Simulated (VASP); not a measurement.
# C (P6_3/mmc) in VASP: single point with PBE

Aim: the single point of C with PBE.

Everything below comes from runs of VASP 6.6.1. Logs are shortened: lines on timing, memory, paths and dates and some standing lists are left out, and cuts for length are marked.

### 1 The cell of the first run

Symmetry: P6_3/mmc, No. 194, hexagonal system. The conventional cell has a = 2.522 Å, b = 2.522 Å, c = 12.356 Å, α = 90.00°, β = 90.00°, γ = 120.00°. Within 2.1 Å of C (site symmetry 3m) lie 4 C at 1.54 Å. Within 2.1 Å of C (site symmetry 3m) lie 4 C at 1.54 Å. C (site symmetry 3m) has 4 C at 1.54 Å within 2.1 Å.

### 2 Single point, PBE

INCAR

```
PREC     = Accurate       # precision mode
ENCUT    = 520            # plane-wave cutoff, eV
EDIFF    = 1E-6           # SCF threshold, eV
ISMEAR   = 0              # smearing method
SIGMA    = 0.05           # smearing width, eV
LREAL    = False          # projectors in reciprocal space
LASPH    = True           # aspherical terms in the spheres
NELM     = 80             # most SCF steps
ALGO     = Normal         # electronic algorithm
ISIF     = 2              # what is computed and relaxed
LWAVE    = False          # write WAVECAR
LCHARG   = False          # write CHGCAR
GGA      = PE             # functional
NBANDS   = 36             # bands
```

KPOINTS

```
regular mesh
0
Gamma
  18 18 4
```

POSCAR

```
C
1.0
    2.5221000000      0.0000000000      0.0000000000
   -1.2610500000      2.1842026700      0.0000000000
    0.0000000000      0.0000000000     12.3557000000
C
12
Direct
    0.0000000000      0.0000000000      0.1875000000
    0.0000000000      0.0000000000      0.6875000000
    0.0000000000      0.0000000000      0.3125000000
    0.0000000000      0.0000000000      0.8125000000
    0.3333333300      0.6666666700      0.5208300000
    0.6666666700      0.3333333300      0.0208300000
    0.3333333300      0.6666666700      0.9791700000
    0.6666666700      0.3333333300      0.4791700000
    0.3333333300      0.6666666700      0.6458300000
    0.6666666700      0.3333333300      0.1458300000
    0.3333333300      0.6666666700      0.8541700000
    0.6666666700      0.3333333300      0.3541700000
```

Potentials or basis: VASP PAW PBE potentials, release 64 (C).

On the command line:

```
$ cat potpaw_PBE.64/C/POTCAR > POTCAR
$ mpirun -np 1 vasp_std > vasp.out
```

OUTCAR:

```text
PREC = Accurate
   ENCUT = 520
   EDIFF = 1E-6
   ISMEAR = 0
   LREAL = False
   LASPH = True
   NELM = 80
   ISIF = 2
   GGA = PE

 ion  position               nearest neighbor table
   1  0.000  0.000  0.188-   3 1.54  10 1.54  10 1.54  10 1.54
   2  0.000  0.000  0.688-   4 1.54   9 1.54   9 1.54   9 1.54
   3  0.000  0.000  0.312-   1 1.54  12 1.54  12 1.54  12 1.54
   4  0.000  0.000  0.812-   2 1.54  11 1.54  11 1.54  11 1.54
   5  0.333  0.667  0.521-   8 1.54   8 1.54   8 1.54   9 1.54
   6  0.667  0.333  0.021-   7 1.54   7 1.54   7 1.54  10 1.54
   7  0.333  0.667  0.979-   6 1.54   6 1.54   6 1.54  11 1.54
   8  0.667  0.333  0.479-   5 1.54   5 1.54   5 1.54  12 1.54
   9  0.333  0.667  0.646-   5 1.54   2 1.54   2 1.54   2 1.54
  10  0.667  0.333  0.146-   6 1.54   1 1.54   1 1.54   1 1.54
  11  0.333  0.667  0.854-   7 1.54   4 1.54   4 1.54   4 1.54
  12  0.667  0.333  0.354-   8 1.54   3 1.54   3 1.54   3 1.54

  LATTYP: Found a hexagonal cell.
 ALAT       =     2.5221000000
 C/A-ratio  =     4.8989730780

  Lattice vectors:

 A1 = (   2.5221000000,   0.0000000000,   0.0000000000)
 A2 = (  -1.2610500000,   2.1842026700,   0.0000000000)
 A3 = (   0.0000000000,   0.0000000000,  12.3557000000)

Analysis of symmetry for initial positions (statically):
=====================================================================
 Subroutine PRICEL returns:
 Original cell was already a primitive cell.

 Routine SETGRP: Setting up the symmetry group for a
 hexagonal supercell.

 Subroutine GETGRP returns: Found 24 space group operations
 (whereof 12 operations were pure point group operations)
 out of a pool of 24 trial point group operations.

The static configuration has the point symmetry D_3d.
 The point group associated with its full space group is D_6h.

Analysis of symmetry for dynamics (positions and initial velocities):
=====================================================================
 Subroutine PRICEL returns:
 Original cell was already a primitive cell.

 Routine SETGRP: Setting up the symmetry group for a
 hexagonal supercell.

 Subroutine GETGRP returns: Found 24 space group operations
 (whereof 12 operations were pure point group operations)
 out of a pool of 24 trial point group operations.

The dynamic configuration has the point symmetry D_3d.
 The point group associated with its full space group is D_6h.

 Subroutine INISYM returns: Found 24 space group operations
 (whereof 12 operations are pure point group operations),
 and found     1 'primitive' translations

----------------------------------------------------------------------------------------

                                     Primitive cell

  volume of cell :      68.0648

  direct lattice vectors                    reciprocal lattice vectors
     2.522100000  0.000000000  0.000000000     0.396494984  0.228916486  0.000000000
    -1.261050000  2.184202670  0.000000000     0.000000000  0.457832972  0.000000000
     0.000000000  0.000000000 12.355700000     0.000000000  0.000000000  0.080934306

  length of vectors
     2.522100000  2.522099999 12.355700000     0.457832972  0.457832972  0.080934306

  position of ions in fractional coordinates (direct lattice)
     0.000000000  0.000000000  0.187500000
     0.000000000  0.000000000  0.687500000
     0.000000000  0.000000000  0.312500000
     0.000000000  0.000000000  0.812500000
     0.333333330  0.666666670  0.520830000
     0.666666670  0.333333330  0.020830000
     0.333333330  0.666666670  0.979170000
     0.666666670  0.333333330  0.479170000
     0.333333330  0.666666670  0.645830000
     0.666666670  0.333333330  0.145830000
     0.333333330  0.666666670  0.854170000
     0.666666670  0.333333330  0.354170000

  ion indices of the primitive-cell ions
   primitive index   ion index
                 1           1
                 2           2
                 3           3
                 4           4
                 5           5
                 6           6
                 7           7
                 8           8
                 9           9
                10          10
                11          11
                12          12

----------------------------------------------------------------------------------------

 KPOINTS: regular mesh

Automatic generation of k-mesh.
 Grid dimensions read from file:
 generate k-points for:   18   18    4

 Generating k-lattice:

  Cartesian coordinates                     Fractional coordinates (reciprocal lattice)
     0.022027499  0.012717583  0.000000000     0.055555556 -0.000000000  0.000000000
     0.000000000  0.025435165  0.000000000     0.000000000  0.055555556  0.000000000
     0.000000000  0.000000000  0.020233576     0.000000000  0.000000000  0.250000000

  Length of vectors
     0.025435165  0.025435165  0.020233576

  Shift w.r.t. Gamma in fractional coordinates (k-lattice)
     0.000000000  0.000000000  0.000000000

 Subroutine IBZKPT returns following result:
 ===========================================

 Found    111 irreducible k-points:

 Following reciprocal coordinates:
            Coordinates               Weight
  0.000000  0.000000  0.000000      1.000000
  0.055556  0.000000  0.000000      6.000000
  0.111111  0.000000  0.000000      6.000000
  0.166667  0.000000  0.000000      6.000000
  0.222222  0.000000  0.000000      6.000000
  0.277778  0.000000  0.000000      6.000000
[... 16 lines left out ...]
  0.333333  0.111111  0.000000     12.000000
  0.388889  0.111111  0.000000     12.000000
 [... further k-points ...]
   k-points           NKPTS =    111   k-points in BZ     NKDIM =    111   number of bands    NBANDS=     36
   number of dos      NEDOS =    301   number of ions     NIONS =     12
   total plane-waves  NPLWV =  38400
   dimension x,y,z NGX =    20 NGY =   20 NGZ =   96
   dimension x,y,z NGXF=    40 NGYF=   40 NGZF=  192
   ions per type =              12
   NGX,Y,Z   is equivalent  to a cutoff of  13.18, 13.18, 12.92 a.u.
   NGXF,Y,Z  is equivalent  to a cutoff of  26.37, 26.37, 25.83 a.u.
 SYSTEM =  unknown system
   PREC   = accura    normal or accurate (medium, high low for compatibility)
   ISTART =      0    job   : 0-new  1-cont  2-samecut
   ICHARG =      2    charge: 1-file 2-atom 10-const
   ISPIN  =      1    spin polarized calculation?
   LNONCOLLINEAR =      F non collinear calculations
   LSORBIT =      F    spin-orbit coupling
   LASPH  =      T    aspherical Exc in radial PAW
   ENCUT  =  520.0 eV  38.22 Ry    6.18 a.u.   4.69  4.69 22.97*2*pi/ulx,y,z
   NELM   =     80;   NELMIN=  2; NELMDL= -5     # of ELM steps
   EDIFF  = 0.1E-05   stopping-criterion for ELM
   LREAL  =      F    real-space projection
[... 7 lines left out ...]
   TEBEG  =    0.0;   TEEND  =   0.0 temperature during run
   PSTRESS=    0.0 pullay stress
   NELECT =      48.0000    total number of electrons
   NUPDOWN=      -1.0000    fix difference up-down
   EMIN   =  10.00;   EMAX   =-10.00  energy-range for DOS
   EFERMI =   0.00;   METHOD = LEGACY
   ISMEAR =     0;   SIGMA  =   0.05  broadening in eV -4-tet -1-fermi 0-gaus
   EFERMI_NEDOS =   21; number of points for ismear=-14 and -15
   IALGO  =     38    algorithm
   IMIX   =      4    mixing-type and parameters
     AMIX     =   0.40;   BMIX     =  1.00
     AMIX_MAG =   1.60;   BMIX_MAG =  1.00
  volume/ion in A,a.u.               =       5.67        38.28
  Fermi-wavevector in a.u.,A,eV,Ry     =   1.457184  2.753678 28.890408  2.123385
  Thomas-Fermi vector in A             =   2.574015
   LORBIT       =      0    0 simple, 1 ext, 2 COOP (PROOUT), +10 PAW based schemes
   GGA     = PE    functional components
   LHFCALC =     F    Hartree Fock is set to
   AEXX    =    0.0000 exact exchange contribution
   IVDW    =     0    specifies the selected vdW correction
   LEPSILON=     F    determine dielectric tensor
   LRPA    =     F    only Hartree local field effects (RPA)
 non-spin polarized calculation
 Gauss-broadening in eV      SIGMA  =   0.05
  energy-cutoff  :      520.00
  volume of cell :       68.06
 maximum number of plane-waves:      1858
 NGX is ok and might be reduce to    20

 number of electron      47.9999995 magnetization

 Free energy of the ion-electron system (eV)
  ---------------------------------------------------
  ext. energy  EPLUGINS =         0.00000000
  ---------------------------------------------------
  free energy    TOTEN  =      -109.02216665 eV

  energy without entropy =     -109.02216665  energy(sigma->0) =     -109.02216665

 E-fermi :  10.1208     XC(G=0): -13.2490

 val. band max:        9.8227771266   @ k =   0.0000   0.0000   0.0000
 cond. band min:      14.1822939810   @ k =   0.3889   0.0000   0.0000
 fundamental gap:      4.3595168543
 Fermi energy:        10.1208409031

 k-point     1 :       0.0000    0.0000    0.0000
  band No.  band energies     occupation
      1     -11.7566      2.00000
      2     -11.0109      2.00000
      3     -10.9656      2.00000
      4      -8.7453      2.00000
      5      -8.7226      2.00000
      6      -5.9571      2.00000
[... 28 lines left out ...]
     35      17.7490      0.00000
     36      17.7528      0.00000

 k-point     2 :       0.0556    0.0000    0.0000
  band No.  band energies     occupation
      1     -11.6806      2.00000
      2     -10.9356      2.00000
      3     -10.8901      2.00000
      4      -8.6722      2.00000
      5      -8.6492      2.00000
      6      -5.8896      2.00000
[... 28 lines left out ...]
     35      18.0058      0.00000
     36      18.0940      0.00000

 k-point     3 :       0.1111    0.0000    0.0000
  band No.  band energies     occupation
      1     -11.4532      2.00000
      2     -10.7102      2.00000
      3     -10.6639      2.00000
      4      -8.4534      2.00000
      5      -8.4295      2.00000
      6      -5.6875      2.00000
[... 28 lines left out ...]
     35      18.1526      0.00000
     36      18.7498      0.00000

 k-point     4 :       0.1667    0.0000    0.0000
  band No.  band energies     occupation
      1     -11.0754      2.00000
      2     -10.3360      2.00000
      3     -10.2884      2.00000
      4      -8.0906      2.00000
      5      -8.0651      2.00000
      6      -5.3521      2.00000
[... 28 lines left out ...]
     35      18.5463      0.00000
     36      19.6671      0.00000

 k-point     5 :       0.2222    0.0000    0.0000
  band No.  band energies     occupation
      1     -10.5495      2.00000
      2      -9.8154      2.00000
      3      -9.7656      2.00000
      4      -7.5875      2.00000
      5      -7.5589      2.00000
      6      -4.8866      2.00000
[... 655 lines left out ...]
 k-point    22 :       0.2778    0.1111    0.0000
  band No.  band energies     occupation
      1      -8.8519      2.00000
      2      -8.1424      2.00000
      3      -8.0798      2.00000
      4      -5.9923      2.00000
      5      -5.9441      2.00000
      6      -3.4118      2.00000
[... 28 lines left out ...]
     35      19.7039      0.00000
     36      20.2488      0.00000

 k-point    23 :       0.3333    0.1111    0.0000
  band No.  band energies     occupation
      1      -7.9236      2.00000
      2      -7.2408      2.00000
      3      -7.1603      2.00000
      4      -5.1903      2.00000
      5      -5.1023      2.00000
      6      -2.7353      2.00000
[... 28 lines left out ...]
     35      19.5408      0.00000
     36      19.6464      0.00000

 k-point    24 :       0.3889    0.1111    0.0000
  band No.  band energies     occupation
      1      -6.9097      2.00000
      2      -6.3134      2.00000
      3      -6.1654      2.00000
      4      -4.7314      2.00000
      5      -4.4186      2.00000
      6      -3.3016      2.00000
[... 28 lines left out ...]
     35      19.2143      0.00000
     36      19.6032      0.00000

 [... further k-points ...]
[... 5 lines left out ...]
  --------------------------------------------------------------------------------------
  -------------------------------------------------------------------------------------
  Total        0.0089458      0.0089458      3.4835278      0.0000000      0.0000000     -0.0000000
  in kB        0.2105750      0.2105750     81.9987583      0.0000000      0.0000000     -0.0000000
  external PRESSURE =      27.4733027 kB  Pullay stress =       0.0000000 kB

 VOLUME and BASIS-vectors are now :
 -----------------------------------------------------------------------------
  energy-cutoff  :      520.00
  volume of cell :       68.06
      direct lattice vectors                 reciprocal lattice vectors
     2.522100000  0.000000000  0.000000000     0.396494984  0.228916486  0.000000000
    -1.261050000  2.184202670  0.000000000     0.000000000  0.457832972  0.000000000
     0.000000000  0.000000000 12.355700000     0.000000000  0.000000000  0.080934306

 POSITION                                       TOTAL-FORCE (eV/Angst)
 -----------------------------------------------------------------------------------
      0.00000      0.00000      2.31669        -0.000000      0.000000     -0.331968
      0.00000      0.00000      8.49454         0.000000      0.000000     -0.331968
      0.00000      0.00000      3.86116        -0.000000      0.000000      0.331968
      0.00000      0.00000     10.03901         0.000000     -0.000000      0.331968
     -0.00000      1.45614      6.43522         0.000000     -0.000000      0.026856
      1.26105      0.72807      0.25737        -0.000000      0.000000      0.026856
     -0.00000      1.45614     12.09833         0.000000     -0.000000     -0.026856
      1.26105      0.72807      5.92048        -0.000000      0.000000     -0.026856
     -0.00000      1.45614      7.97968        -0.000000      0.000000     -0.309749
      1.26105      0.72807      1.80183        -0.000000      0.000000     -0.309749
     -0.00000      1.45614     10.55387        -0.000000      0.000000      0.309749
      1.26105      0.72807      4.37602         0.000000     -0.000000      0.309749
 -----------------------------------------------------------------------------------
    total drift:                                0.000000      0.000000      0.000000

  FREE ENERGIE OF THE ION-ELECTRON SYSTEM (eV)
  ---------------------------------------------------
  free  energy   TOTEN  =      -109.0221666472 eV

  energy  without entropy=     -109.0221666472  energy(sigma->0) =     -109.02216665
```

It took 3.6 min on 1 thread of Intel Xeon 8481C, shared host; peak memory 0.3 GiB.

What came out:

* Free energy: -109.0222 eV
* Pressure: 2.7 GPa
* Largest force: 0.332 eV/Å
* Band gap on the k mesh: 4.36 eV (least direct gap 5.30 eV)

Forces in eV/Å, atoms in the order of the input:
```
C    0.000  0.000 -0.332
C    0.000  0.000 -0.332
C    0.000  0.000  0.332
C    0.000  0.000  0.332
C    0.000  0.000  0.027
C    0.000  0.000  0.027
C    0.000  0.000 -0.027
C    0.000  0.000 -0.027
C    0.000  0.000 -0.310
C    0.000  0.000 -0.310
C    0.000  0.000  0.310
C    0.000  0.000  0.310
```

Stress tensor (GPa, compression positive):
```
0.02 0.00 0.00
0.00 0.02 0.00
0.00 0.00 8.20
```

Caveat: the stress differs along the axes, from 0 to 8 GPa. A k mesh can miss the band edges.
